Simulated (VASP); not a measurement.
# WC4 (P4mm) in VASP: a series of runs

Runs on WC4. Level: PBE. Tasks: single point, relaxation of cell and atoms.

Everything below comes from runs of VASP 6.6.1. Logs are shortened: lines on timing, memory, paths and dates and some standing lists are left out, and cuts for length are marked.

## Step 1: The cell of the first run

The structure is tetragonal, space group P4mm (No. 99). Conventional cell: a = 3.443 Å, b = 3.443 Å, c = 5.083 Å, α = 90.00°, β = 90.00°, γ = 90.00°. Within 3.2 Å of W (site symmetry 4mm) lie 8 C at 2.45 Å. C (site symmetry m) has 3 C at 1.38 to 1.46 Å within 1.8 Å.

The cell was generated, and may not be a known phase.

## Step 2: Single point, PBE

The input, INCAR:

```
ALGO     = Normal         # electronic algorithm
EDIFF    = 1E-6           # SCF threshold, eV
ENCUT    = 600            # plane-wave cutoff, eV
GGA      = PE             # functional
GGA_COMPAT= False        
ISIF     = 2              # what is computed and relaxed
ISMEAR   = 0              # smearing method
LASPH    = True           # aspherical terms in the spheres
LCHARG   = False          # write CHGCAR
LREAL    = False          # projectors in reciprocal space
LWAVE    = False          # write WAVECAR
NBANDS   = 23             # bands
NELM     = 120            # most SCF steps
PREC     = Accurate       # precision mode
SIGMA    = 0.1            # smearing width, eV
```

The input, KPOINTS:

```
k-points
0
Gamma
  6 6 4
```

The input, POSCAR:

```
WC4
1.0
    3.4430995927      0.0000000000      0.0000000000
    0.0000000000      3.4430995927      0.0000000000
    0.0000000000      0.0000000000      5.0832437795
W C
1 4
Direct
    0.0000000000      0.0000000000      0.0070309500
    0.8000797388      0.5000000000      0.6905988600
    0.1999202612      0.5000000000      0.6905988600
    0.5000000000      0.8000797388      0.6905988600
    0.5000000000      0.1999202612      0.6905988600
```

Potentials or basis: VASP PAW PBE potentials, release 64 (W_sv, C).

On the command line:

```sh
$ cat potpaw_PBE.64/W_sv/POTCAR potpaw_PBE.64/C/POTCAR > POTCAR
$ mpirun -np 1 vasp_std > vasp.out
```

OUTCAR:

```text
EDIFF = 1E-6
   ENCUT = 600
   GGA = PE
   ISIF = 2
   ISMEAR = 0
   LASPH = True
   LREAL = False
   NELM = 120
   PREC = Accurate

 ion  position               nearest neighbor table
   1  0.000  0.000  0.007-   2 2.45   3 2.45   4 2.45   5 2.45   2 2.45   3 2.45   4 2.45   5 2.45

   2  0.800  0.500  0.691-   3 1.38   4 1.46   5 1.46   3 2.07   1 2.45   1 2.45
   3  0.200  0.500  0.691-   2 1.38   4 1.46   5 1.46   2 2.07   1 2.45   1 2.45
   4  0.500  0.800  0.691-   5 1.38   3 1.46   2 1.46   5 2.07   1 2.45   1 2.45
   5  0.500  0.200  0.691-   4 1.38   3 1.46   2 1.46   4 2.07   1 2.45   1 2.45

  LATTYP: Found a simple tetragonal cell.
 ALAT       =     3.4430995927
 C/A-ratio  =     1.4763568821

  Lattice vectors:

 A1 = (   3.4430995927,   0.0000000000,   0.0000000000)
 A2 = (   0.0000000000,   3.4430995927,   0.0000000000)
 A3 = (   0.0000000000,   0.0000000000,   5.0832437795)

Analysis of symmetry for initial positions (statically):
=====================================================================
 Subroutine PRICEL returns:
 Original cell was already a primitive cell.

 Routine SETGRP: Setting up the symmetry group for a
 simple tetragonal supercell.

 Subroutine GETGRP returns: Found  8 space group operations
 (whereof  8 operations were pure point group operations)
 out of a pool of 16 trial point group operations.

The static configuration has the point symmetry C_4v.

Analysis of symmetry for dynamics (positions and initial velocities):
=====================================================================
 Subroutine PRICEL returns:
 Original cell was already a primitive cell.

 Routine SETGRP: Setting up the symmetry group for a
 simple tetragonal supercell.

 Subroutine GETGRP returns: Found  8 space group operations
 (whereof  8 operations were pure point group operations)
 out of a pool of 16 trial point group operations.

The dynamic configuration has the point symmetry C_4v.

 Subroutine INISYM returns: Found  8 space group operations
 (whereof  8 operations are pure point group operations),
 and found     1 'primitive' translations

----------------------------------------------------------------------------------------

                                     Primitive cell

  volume of cell :      60.2615

  direct lattice vectors                    reciprocal lattice vectors
     3.443099593  0.000000000  0.000000000     0.290435979  0.000000000  0.000000000
[... 93 lines left out ...]
   LREAL  =      F    real-space projection
   EDIFFG = 0.1E-04   stopping-criterion for IOM
   NSW    =      0    number of steps for IOM
   IBRION =     -1    ionic relax: 0-MD 1-quasi-New 2-CG
   NFREE  =      0    steps in history (QN), initial steepest desc. (CG)
   ISIF   =      2    stress and relaxation
   ISYM   =      2    0-nonsym 1-usesym 2-fastsym
   POTIM  = 0.5000    time-step for ionic-motion
   TEBEG  =    0.0;   TEEND  =   0.0 temperature during run
   PSTRESS=    0.0 pullay stress
   NELECT =      30.0000    total number of electrons
   NUPDOWN=      -1.0000    fix difference up-down
   EMIN   =  10.00;   EMAX   =-10.00  energy-range for DOS
   EFERMI =   0.00;   METHOD = LEGACY
   ISMEAR =     0;   SIGMA  =   0.10  broadening in eV -4-tet -1-fermi 0-gaus
   EFERMI_NEDOS =   21; number of points for ismear=-14 and -15
   IALGO  =     38    algorithm
   IMIX   =      4    mixing-type and parameters
     AMIX     =   0.40;   BMIX     =  1.00
     AMIX_MAG =   1.60;   BMIX_MAG =  1.00
  volume/ion in A,a.u.               =      12.05        81.33
  Fermi-wavevector in a.u.,A,eV,Ry     =   1.297484  2.451888 22.904914  1.683464
  Thomas-Fermi vector in A             =   2.428873
   LORBIT       =      0    0 simple, 1 ext, 2 COOP (PROOUT), +10 PAW based schemes
   GGA     = PE    functional components
   LHFCALC =     F    Hartree Fock is set to
   AEXX    =    0.0000 exact exchange contribution
   IVDW    =     0    specifies the selected vdW correction
   LEPSILON=     F    determine dielectric tensor
   LRPA    =     F    only Hartree local field effects (RPA)
 non-spin polarized calculation
 Gauss-broadening in eV      SIGMA  =   0.10
  energy-cutoff  :      600.00
  volume of cell :       60.26
 maximum number of plane-waves:      2024
 NGX is ok and might be reduce to    28

 number of electron      30.0000005 magnetization

 Free energy of the ion-electron system (eV)
  ---------------------------------------------------
  ext. energy  EPLUGINS =         0.00000000
  ---------------------------------------------------
  free energy    TOTEN  =       -41.33188068 eV

  energy without entropy =      -41.31422039  energy(sigma->0) =      -41.32305054

 E-fermi :   5.7650     XC(G=0): -10.5551

 val. band max:        5.7374623821   @ k =   0.1667   0.0000   0.2500
 cond. band min:       5.7740151009   @ k =   0.3333   0.1667   0.0000
 fundamental gap:      0.0365527188
 Fermi energy:         5.7649884915

 k-point     1 :       0.0000    0.0000    0.0000
  band No.  band energies     occupation
      1     -68.7992      2.00000
      2     -33.0438      2.00000
      3     -32.9468      2.00000
      4     -32.9468      2.00000
      5     -15.1881      2.00000
      6      -7.5768      2.00000
[... 613 lines left out ...]
     22      10.9631      0.00000
     23      14.0455      0.00000

 [... further k-points ...]

------------------------ aborting loop because EDIFF is reached ----------------------------------------

  FORCE on cell =-STRESS in cart. coord.  units (eV):
  Direction    XX          YY          ZZ          XY          YZ          ZX
  --------------------------------------------------------------------------------------
  -------------------------------------------------------------------------------------
  Total        0.1009873      0.1009873      0.1242726      0.0000000      0.0000000     -0.0000000
  in kB        2.6849559      2.6849559      3.3040451      0.0000000      0.0000000     -0.0000000
  external PRESSURE =       2.8913190 kB  Pullay stress =       0.0000000 kB

 VOLUME and BASIS-vectors are now :
 -----------------------------------------------------------------------------
  energy-cutoff  :      600.00
  volume of cell :       60.26
      direct lattice vectors                 reciprocal lattice vectors
     3.443099593  0.000000000  0.000000000     0.290435979  0.000000000  0.000000000
     0.000000000  3.443099593  0.000000000     0.000000000  0.290435979  0.000000000
     0.000000000  0.000000000  5.083243780     0.000000000  0.000000000  0.196724777

 POSITION                                       TOTAL-FORCE (eV/Angst)
 -----------------------------------------------------------------------------------
      0.00000      0.00000      0.03574        -0.000000     -0.000000      0.072192
      2.75475      1.72155      3.51048         0.034482     -0.000000     -0.018048
      0.68835      1.72155      3.51048        -0.034482     -0.000000     -0.018048
      1.72155      2.75475      3.51048        -0.000000      0.034482     -0.018048
      1.72155      0.68835      3.51048        -0.000000     -0.034482     -0.018048
 -----------------------------------------------------------------------------------
    total drift:                               -0.000000     -0.000000      0.000260

  FREE ENERGIE OF THE ION-ELECTRON SYSTEM (eV)
  ---------------------------------------------------
  free  energy   TOTEN  =       -41.3318806817 eV

  energy  without entropy=      -41.3142203928  energy(sigma->0) =      -41.32305054
```

OSZICAR:

```text
N       E                     dE             d eps       ncg     rms          rms(c)
DAV:   1     0.235501818547E+03    0.23550E+03   -0.16230E+04  1380   0.144E+03
DAV:   2    -0.324064380394E+02   -0.26791E+03   -0.25524E+03  1651   0.382E+02
DAV:   3    -0.469774093975E+02   -0.14571E+02   -0.13973E+02  1760   0.808E+01
DAV:   4    -0.473001368065E+02   -0.32273E+00   -0.32151E+00  1634   0.126E+01
DAV:   5    -0.473092151577E+02   -0.90784E-02   -0.90762E-02  1903   0.196E+00    0.167E+01
DAV:   6    -0.431067946552E+02    0.42024E+01   -0.28951E+01  1692   0.316E+01    0.840E+00
DAV:   7    -0.413808570571E+02    0.17259E+01   -0.52320E+00  1506   0.160E+01    0.471E+00
DAV:   8    -0.413404072065E+02    0.40450E-01   -0.32742E-01  1639   0.316E+00    0.214E+00
DAV:   9    -0.413320195245E+02    0.83877E-02   -0.35141E-02  1632   0.119E+00    0.215E-01
DAV:  10    -0.413317157387E+02    0.30379E-03   -0.34507E-03  1597   0.364E-01    0.106E-01
DAV:  11    -0.413318227445E+02   -0.10701E-03   -0.23085E-04  1632   0.111E-01    0.367E-02
DAV:  12    -0.413318751438E+02   -0.52399E-04   -0.58247E-05  1604   0.471E-02    0.160E-02
DAV:  13    -0.413318803376E+02   -0.51937E-05   -0.60040E-06  1674   0.172E-02    0.407E-03
DAV:  14    -0.413318806817E+02   -0.34409E-06   -0.63620E-07  1136   0.566E-03
   1 F= -.41331881E+02 E0= -.41323051E+02  d E =-.176603E-01
```

It took 30 s on 1 thread of Intel Xeon 8481C, shared host; peak memory 0.2 GiB.

Results:

```
Free energy            : -41.3319 eV
Pressure               : 0.3 GPa
Largest force          : 0.072 eV/Å
Band gap on the k mesh : zero (bands 15 and 16 overlap by 0.93 eV)
```

Forces in eV/Å, atoms in the order of the input:
```
W    0.000  0.000  0.072
C    0.034  0.000 -0.018
C   -0.034  0.000 -0.018
C    0.000  0.034 -0.018
C    0.000 -0.034 -0.018
```

Caveat: spin-orbit coupling is left out, which moves the levels of the heavy elements.

## Step 3: Single point, PBE

This run uses another cell than the first one, of 11.75 Å³/atom.

The input, INCAR:

```
ALGO     = Normal         # electronic algorithm
EDIFF    = 1E-6           # SCF threshold, eV
ENCUT    = 600            # plane-wave cutoff, eV
GGA      = PE             # functional
GGA_COMPAT= F            
ISIF     = 2              # what is computed and relaxed
ISMEAR   = 0              # smearing method
LASPH    = T              # aspherical terms in the spheres
LCHARG   = F              # write CHGCAR
LREAL    = F              # projectors in reciprocal space
LWAVE    = F              # write WAVECAR
NBANDS   = 23             # bands
NELM     = 120            # most SCF steps
PREC     = Accurate       # precision mode
SIGMA    = 0.1            # smearing width, eV
```

The input, KPOINTS:

```
k-points
0
Gamma
  4 4 4
```

The input, POSCAR:

```
WC4
1.0
    3.4362280366      0.0000000000      0.0000000000
    0.0000000000      3.4362280366      0.0000000000
    0.0000000000      0.0000000000      4.9744328382
W C
1 4
Direct
    0.0000000000      0.0000000000      1.0203481205
    0.7994487045      0.5000000000      0.6872695674
    0.2005512955      0.5000000000      0.6872695674
    0.5000000000      0.7994487045      0.6872695674
    0.5000000000      0.2005512955      0.6872695674
```

Potentials or basis: VASP PAW PBE potentials, release 64 (W_sv, C).

On the command line:

```sh
$ cat potpaw_PBE.64/W_sv/POTCAR potpaw_PBE.64/C/POTCAR > POTCAR
$ mpirun -np 1 vasp_std > vasp.out
```

Wall time 25 s (1 thread of Intel Xeon 8481C, shared host); peak memory 0.19 GiB.

The run converged. Its results:

| Item | Value |
| --- | --- |
| Free energy | -41.3577 eV |
| Pressure | 0.1 GPa |
| Largest force | 0.059 eV/Å |
| Band gap on the k mesh | zero (bands 15 and 16 overlap by 0.97 eV) |

Forces in eV/Å, atoms in the order of the input:
```
W    0.000  0.000  0.059
C    0.033  0.000 -0.015
C   -0.033  0.000 -0.015
C    0.000  0.033 -0.015
C    0.000 -0.033 -0.015
```

Stress tensor (GPa, compression positive):
```
-0.02  0.00  0.00
 0.00 -0.02  0.00
 0.00  0.00  0.41
```

Levels at points of the mesh, in eV from the Fermi level:
```csv
k point,band 12,band 13,band 14,band 15,band 16,band 17,band 18,band 19
"(0.00, 0.00, 0.00)",-2.81,-2.81,-0.36,-0.24,-0.24,1.43,1.86,2.59
"(0.50, 0.00, 0.00)",-5.42,-0.89,-0.48,-0.47,-0.18,1.07,2.51,3.40
"(0.50, 0.50, 0.00)",-4.96,-4.96,-0.41,0.73,0.78,0.78,1.48,4.63
"(0.00, 0.00, 0.50)",-3.07,-1.66,-0.12,0.11,0.11,1.39,2.13,2.13
"(0.50, 0.00, 0.50)",-5.87,-0.99,-0.66,-0.56,1.15,1.31,2.85,3.93
"(0.50, 0.50, 0.50)",-4.81,-4.81,0.29,0.29,0.39,0.43,1.49,3.45
```

Caveat: the k points lie up to 0.46 Å⁻¹ apart, too coarse for converged energies and pressures of a metal; spin-orbit coupling is left out, which moves the levels of the heavy elements.

## Step 4: Relaxation of cell and atoms, PBE

This run uses another cell than the first one, of 15.94 Å³/atom.

The input, INCAR:

```
ALGO = Normal
EDIFF = 1E-7
EDIFFG = -0.04
ENCUT = 600
GGA = PE
GGA_COMPAT = False
IBRION = 2
ISIF = 3
ISMEAR = 0
LASPH = True
LCHARG = False
LREAL = False
LWAVE = False
NELM = 120
NELMIN = 4
NSW = 90
PREC = Accurate
SIGMA = 0.1
```

KPOINTS is that of step 3.

The input, POSCAR:

```
WC4
1.0
    4.1526073900      0.0000000000      0.0000000000
    0.0000000000      4.1526073900      0.0000000000
    0.0000000000      0.0000000000      4.6221338100
W C
1 4
Direct
    0.0000000000      0.0000000000      0.9484997100
    0.8046909300      0.5000000000      0.7052316700
    0.1953090700      0.5000000000      0.7052316700
    0.5000000000      0.8046909300      0.7052316700
    0.5000000000      0.1953090700      0.7052316700
```

On the command line:

```sh
$ cat potpaw_PBE.64/W_sv/POTCAR potpaw_PBE.64/C/POTCAR > POTCAR
$ mpirun -np 1 vasp_std > vasp.out
```

It took 6.2 min on 1 thread of Intel Xeon 8481C, shared host; peak memory 0.25 GiB.

Results (log left out):

```yaml
Free_energy: -41.3864 eV
Relaxed_volume: 11.60 Å³/atom
Relaxed_cell: a = 3.436 Å, b = 3.436 Å, c = 4.910 Å, α = 90.00°, β = 90.00°, γ = 90.00°
Space_group_after_relaxing_to_0.1_Å: P4mm (No. 99)
Pressure_after_relaxing: 0.1 GPa
Largest_force_after_relaxing: 0.030 eV/Å
Band_gap_on_the_k_mesh: zero (bands 15 and 16 overlap by 1.00 eV)
```

Forces in eV/Å, atoms in the order of the input:
```
W    0.000  0.000 -0.012
C   -0.029  0.000  0.003
C    0.029  0.000  0.003
C    0.000 -0.029  0.003
C    0.000  0.029  0.003
```

Stress tensor (GPa, compression positive):
```
-0.07  0.00  0.00
 0.00 -0.07  0.00
 0.00  0.00  0.30
```

Final structure:
```cif
data_structure
_symmetry_space_group_name_H-M 'P 1'
_symmetry_Int_Tables_number 1
_cell_length_a 3.4363
_cell_length_b 3.4363
_cell_length_c 4.9100
_cell_angle_alpha 90.000
_cell_angle_beta 90.000
_cell_angle_gamma 90.000
_cell_volume 57.98
loop_
_atom_site_label
_atom_site_type_symbol
_atom_site_fract_x
_atom_site_fract_y
_atom_site_fract_z
_atom_site_occupancy
W1 W 0.00000 0.00000 0.02492 1
C1 C 0.79951 0.50000 0.68613 1
C2 C 0.20049 0.50000 0.68613 1
C3 C 0.50000 0.79951 0.68613 1
C4 C 0.50000 0.20049 0.68613 1
```

Levels at points of the mesh, in eV from the Fermi level:
```csv
k point,band 12,band 13,band 14,band 15,band 16,band 17,band 18,band 19
"(0.00, 0.00, 0.00)",-2.86,-2.78,-0.35,-0.27,-0.27,1.43,2.62,2.62
"(0.50, 0.00, 0.00)",-5.41,-0.93,-0.46,-0.45,-0.20,1.04,2.52,3.37
"(0.50, 0.50, 0.00)",-4.99,-4.99,-0.46,0.73,0.81,0.81,1.50,4.65
"(0.00, 0.00, 0.50)",-3.08,-1.66,-0.04,0.13,0.13,1.38,2.10,2.10
"(0.50, 0.00, 0.50)",-5.91,-0.99,-0.67,-0.56,1.20,1.31,2.88,3.93
"(0.50, 0.50, 0.50)",-4.82,-4.82,0.27,0.27,0.39,0.41,1.51,3.42
```

Caveat: the k points lie up to 0.46 Å⁻¹ apart in the final cell, too coarse for converged energies and pressures of a metal; the volume moved by over 15 % at a fixed basis, so the end points are rough; spin-orbit coupling is left out, which moves the levels of the heavy elements.

## Step 5: Overview

```tsv
task	cell	k mesh	gap on the mesh (eV)	pressure (GPa)	largest force (eV/Å)
single point	a = 3.443, b = 3.443, c = 5.083 Å, 5 atoms, atomic positions A	6 × 6 × 4	none	0.3	0.07
single point	a = 3.436, b = 3.436, c = 4.974 Å, 5 atoms, atomic positions B	4 × 4 × 4	none	0.1	0.06
relaxation of cell and atoms	relaxed from a = 4.153, b = 4.153, c = 4.622 Å, 5 atoms, atomic positions C	4 × 4 × 4	none	0.1	0.03
```

Alike in all rows: level PBE; potentials or basis VASP PAW PBE potentials, release 64 (W_sv, C); no spin polarisation; cutoff (eV) 600; smearing gaussian 0.1 eV.

Caveats: some runs use coarse meshes; spin-orbit coupling is left out, which moves the levels of the heavy elements; the volume moved by over 15 % at a fixed basis, so the end points are rough (at least some runs).

Total energies depend on the potentials used, so only differences within one code and one set of settings carry meaning.

The gap in the log of VASP goes by the Fermi energy; the results here count the filled bands.